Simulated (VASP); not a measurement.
# InPd (Pm-3m) in VASP: notebook, part 2 of 2

VASP 6.6.1.

## Step 3: Relaxation of cell and atoms, PBE

This run uses another cell than the first one, of 15.00 Å³/atom.

Contents of INCAR:

```
ALGO = Normal ; EDIFF = 1E-7
EDIFFG = -0.05 ; ENCUT = 500
GGA = PE ; GGA_COMPAT = False
IBRION = 2 ; ISIF = 3
ISMEAR = 0 ; LASPH = True
LCHARG = False ; LREAL = False
LWAVE = False ; NELM = 120
NELMIN = 4 ; NSW = 80
PREC = Accurate ; SIGMA = 0.1
```

Contents of KPOINTS:

```
k-points
0
Gamma
  6 6 6
```

Contents of POSCAR:

```
InPd
1.0
    3.1074595177      0.0000000000      0.0000000000
    0.0000000000      3.1074595177      0.0000000000
    0.0000000000      0.0000000000      3.1074595177
In Pd
1 1
Direct
    0.5000000000      0.5000000000      0.5000000000
    0.0000000000      0.0000000000      0.0000000000
```

Potentials or basis: VASP PAW PBE potentials, release 64 (In_d, Pd).

The run is started by

```sh
> cat potpaw_PBE.64/In_d/POTCAR potpaw_PBE.64/Pd/POTCAR > POTCAR
> mpirun -np 1 vasp_std > vasp.out
```

Wall time 14 s (1 thread of Intel Xeon 6975P-C (Granite Rapids), shared host); peak memory 0.14 GiB.

It converged, with:

| Quantity | Value |
| --- | --- |
| Free energy | -8.7203 eV |
| Relaxed volume | 18.15 Å³/atom |
| Relaxed cell | a = 3.311 Å, b = 3.311 Å, c = 3.311 Å, α = 90.00°, β = 90.00°, γ = 90.00° |
| Space group after relaxing (to 0.1 Å) | Pm-3m (No. 221) |
| Energy gained by relaxing | 278.1 meV/atom |
| Ionic steps | 4 |
| Pressure after relaxing | -0.4 GPa |
| Band gap on the k mesh | zero (an odd number of electrons rules out a gap without spin polarisation) |

The path:
| step | energy change (eV) | largest force (eV/Å) | pressure (GPa) | volume (Å³) |
| --- | --- | --- | --- | --- |
| 1 | 0.0000 | 0.0000 | 35.19 | 30.01 |
| 2 | 0.0506 | 0.0000 | -14.11 | 46.72 |
| 3 | -0.5546 | 0.0000 | -1.30 | 36.61 |
| 4 | -0.5562 | 0.0000 | -0.38 | 36.30 |

Final structure:
```
In Pd
1.0
     3.31117    0.00000    0.00000
     0.00000    3.31117    0.00000
     0.00000    0.00000    3.31117
In Pd
1 1
Direct
  0.50000 0.50000 0.50000
  0.00000 0.00000 0.00000
```

Levels at points of the mesh, in eV from the Fermi level:
```csv
k point,band 8,band 9,band 10,band 11,band 12,band 13,band 14,band 15
"(0.00, 0.00, 0.00)",-3.71,-2.26,-2.26,-2.26,4.13,4.13,4.13,8.94
"(0.50, 0.00, 0.00)",-3.67,-3.17,-3.17,-2.32,-1.15,9.22,9.22,9.74
"(0.50, 0.50, 0.00)",-2.65,-2.65,-2.21,-2.21,-1.71,1.24,2.31,9.20
"(0.50, 0.50, 0.50)",-4.69,-1.67,-1.67,-0.24,3.71,3.71,3.71,4.21
```

Caveat: the volume moved by over 15 % at a fixed basis, so the end points are rough; spin-orbit coupling is left out, which moves the levels of the heavy elements.

## Step 4: Single point, PBE

Contents of INCAR:

```
ALGO = Normal ; EDIFF = 1E-6
ENCUT = 500 ; GGA = PE
GGA_COMPAT = F ; ISIF = 2
ISMEAR = 0 ; LASPH = T
LCHARG = F ; LREAL = F
LWAVE = F ; NBANDS = 18
NELM = 120 ; PREC = Accurate
SIGMA = 0.1
```

Contents of KPOINTS:

```
k-points
0
Gamma
  12 12 12
```

Contents of POSCAR:

```
InPd
1.0
    3.3049458636      0.0000000000      0.0000000000
    0.0000000000      3.3049458636      0.0000000000
    0.0000000000      0.0000000000      3.3049458636
In Pd
1 1
Direct
    0.5000000000      0.5000000000      0.5000000000
    0.0000000000      0.0000000000      0.0000000000
```

The run is started by

```sh
> cat potpaw_PBE.64/In_d/POTCAR potpaw_PBE.64/Pd/POTCAR > POTCAR
> mpirun -np 1 vasp_std > vasp.out
```

Wall time 11 s (1 thread of Intel Xeon 6975P-C (Granite Rapids), shared host); peak memory 0.17 GiB.

The run converged. Its results:

| Quantity | Value |
| --- | --- |
| Free energy | -8.7480 eV |
| Pressure | 0.1 GPa |
| Band gap on the k mesh | zero (an odd number of electrons rules out a gap without spin polarisation) |

Levels at points of the mesh, in eV from the Fermi level:
```
           k point  band 9  band 10  band 11  band 12  band 13  band 14
(0.00, 0.00, 0.00)   -2.21    -2.21    -2.21     4.16     4.16     4.16
(0.50, 0.00, 0.00)   -3.15    -3.15    -2.28    -1.10     9.29     9.29
(0.50, 0.50, 0.00)   -2.61    -2.22    -2.22    -1.66     1.30     2.37
(0.50, 0.50, 0.50)   -1.63    -1.63    -0.21     3.74     3.74     3.74
```

Caveat: spin-orbit coupling is left out, which moves the levels of the heavy elements.

## Step 5: Relaxation of cell and atoms, PBE

Contents of INCAR:

```
SYSTEM = InPd
PREC = Accurate
ENCUT = 500
EDIFF = 1E-7
ISMEAR = 0
SIGMA = 0.1
LREAL = .False.
LASPH = .True.
NELM = 120
ALGO = Normal
ISIF = 3
LWAVE = .False.
LCHARG = .False.
GGA = PE
IBRION = 2
NSW = 80
EDIFFG = -0.01
GGA_COMPAT = .False.
NELMIN = 4
```

Contents of KPOINTS:

```
regular mesh
0
Gamma
  12 12 12
  0 0 0
```

POSCAR is that of step 4.

Potentials or basis: VASP PAW PBE potentials, release 64 (In_d, Pd).

The run is started by

```sh
> cat potpaw_PBE.64/In_d/POTCAR potpaw_PBE.64/Pd/POTCAR > POTCAR
> mpirun -np 1 vasp_std > vasp.out
```

OUTCAR:

```text
SYSTEM = InPd
   PREC = Accurate
   ENCUT = 500
   EDIFF = 1E-7
   ISMEAR = 0
   LREAL = .False.
   LASPH = .True.
   NELM = 120
   ISIF = 3
   GGA = PE
   IBRION = 2
   NSW = 80
   EDIFFG = -0.01
   NELMIN = 4

 ion  position               nearest neighbor table
   1  0.500  0.500  0.500-   2 2.86   2 2.86   2 2.86   2 2.86   2 2.86   2 2.86   2 2.86   2 2.86

   2  0.000  0.000  0.000-   1 2.86   1 2.86   1 2.86   1 2.86   1 2.86   1 2.86   1 2.86   1 2.86

  LATTYP: Found a simple cubic cell.
 ALAT       =     3.3049458636
[... 661 lines left out ...]
     11       7.4841      2.00000
     12       9.2207      2.00000
     13      12.1874      0.00000
     14      14.6374      0.00000
     15      19.0253      0.00000

 [... further k-points ...]
[... 5 lines left out ...]
  --------------------------------------------------------------------------------------
  -------------------------------------------------------------------------------------
  Total       -0.0194209     -0.0194209     -0.0194209      0.0000000     -0.0000000      0.0000000
  in kB       -0.8604442     -0.8604442     -0.8604442      0.0000000     -0.0000000      0.0000000
  external PRESSURE =      -0.8604442 kB  Pullay stress =       0.0000000 kB

 VOLUME and BASIS-vectors are now :
 -----------------------------------------------------------------------------
  energy-cutoff  :      500.00
  volume of cell :       36.16
      direct lattice vectors                 reciprocal lattice vectors
     3.306886537 -0.000000000  0.000000000     0.302399247 -0.000000000  0.000000000
     0.000000000  3.306886537  0.000000000     0.000000000  0.302399247  0.000000000
    -0.000000000 -0.000000000  3.306886537    -0.000000000 -0.000000000  0.302399247

 POSITION                                       TOTAL-FORCE (eV/Angst)
 -----------------------------------------------------------------------------------
      1.65344      1.65344      1.65344        -0.000000     -0.000000      0.000000
      0.00000      0.00000      0.00000         0.000000      0.000000      0.000000
 -----------------------------------------------------------------------------------
    total drift:                                0.000000      0.000000     -0.000000

  FREE ENERGIE OF THE ION-ELECTRON SYSTEM (eV)
  ---------------------------------------------------
  free  energy   TOTEN  =        -8.7479757473 eV

  energy  without entropy=       -8.7441884022  energy(sigma->0) =       -8.74608207

 reached required accuracy - stopping structural energy minimisation
```

It took 19 s on 1 thread of Intel Xeon 6975P-C (Granite Rapids), shared host; peak memory 0.17 GiB.

What came out:

| Property | Result |
| --- | --- |
| Free energy | -8.7480 eV |
| Relaxed volume | 18.08 Å³/atom |
| Relaxed cell | a = 3.307 Å, b = 3.307 Å, c = 3.307 Å, α = 90.00°, β = 90.00°, γ = 90.00° |
| Space group after relaxing (to 0.1 Å) | Pm-3m (No. 221) |
| Energy gained by relaxing | 0.0 meV/atom |
| Ionic steps | 2 |
| Pressure after relaxing | -0.1 GPa |
| Band gap on the k mesh | zero (an odd number of electrons rules out a gap without spin polarisation) |

Final structure:
```xyz
2
Lattice="3.3069 0.0000 0.0000 0.0000 3.3069 0.0000 0.0000 0.0000 3.3069" Properties=species:S:1:pos:R:3 pbc="T T T"
In    1.6534    1.6534    1.6534
Pd    0.0000    0.0000    0.0000
```

Caveat: spin-orbit coupling is left out, which moves the levels of the heavy elements.

## Step 6: The runs side by side

```tsv
task	cell	k mesh	gap on the mesh (eV)	pressure (GPa)	relaxed volume (Å³/atom)
single point	a = 3.305 Å, 2 atoms	6 × 6 × 6	none	0.3	-
relaxation of cell and atoms	relaxed from a = 3.107 Å, 2 atoms	6 × 6 × 6	none	-0.4	18.15
single point	a = 3.305 Å, 2 atoms	12 × 12 × 12	none	0.1	-
relaxation of cell and atoms	relaxed from a = 3.305 Å, 2 atoms	12 × 12 × 12	none	-0.1	18.08
```

Alike in all rows: level PBE; potentials or basis VASP PAW PBE potentials, release 64 (In_d, Pd); no spin polarisation; cutoff (eV) 500; smearing gaussian 0.1 eV.

Caveats: spin-orbit coupling is left out, which moves the levels of the heavy elements; the volume moved by over 15 % at a fixed basis, so the end points are rough (at least some runs).

Total energies depend on the potentials used, so only differences within one code and one set of settings carry meaning.
